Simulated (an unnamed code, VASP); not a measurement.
Two plane-wave programs on TiSeF2

```
Ti Se F
1.0
     3.92078    0.00000    0.00000
     0.00000    3.92078    0.00000
     0.00000    0.00000    4.93637
Ti Se F
1 1 2
Cartesian
  0.0000 0.0000 0.0000
  0.0000 0.0000 2.4682
  1.9604 0.0000 0.0000
  0.0000 1.9604 0.0000
```

Alike in both runs: functional PBE; k mesh 10 × 10 × 8; occupations gaussian, width 0.1 eV; no spin polarisation.

The unnamed code relaxed the structure, and its values are those at the end. VASP's run is a single point on that final structure, the one shown.

|  | VASP | unnamed code |
| --- | --- | --- |
| version | VASP 6.6.1 | unnamed code |
| potentials or method | VASP PAW PBE potentials, release 64 (Ti_sv, Se, F) | scalar-relativistic, plane waves, PAW |
| plane-wave cutoff (eV) | 520 | 420 |
| valence electrons in the cell | 32 | 42 |

|  | VASP | unnamed code | unnamed code less VASP |
| --- | --- | --- | --- |
| gap on the k mesh at the Fermi level (eV) | none | none | - |
| pressure (GPa) | 0.2 | 0.0 | -0.19 |

A gap of «none» marks a metal or a gap that the smearing closes. VASP's potentials hold 32 valence electrons a cell and the unnamed code's 42, so a difference there can come from the potentials and not from the codes.

Run times:

|  | unnamed code | VASP |
| --- | --- | --- |
| wall time | 31 s | not given |
| run on | 1 thread | 1 core |
| processor | Intel Xeon Platinum 8488C (Sapphire Rapids) | Intel Xeon Platinum 8488C (Sapphire Rapids) |
| launch command | `dft run input.yaml --threads 1 --pin off --max-ram 2560MiB --backend cpu --events-out ev --progress --plain --runs-dir out` | `mpirun -np 1 vasp_std > vasp.out` |

Each time is that of a single run on a host shared with other jobs, which can slow it. The unnamed code's time covers its whole relaxation, of 4 steps. The unnamed code was a development build.
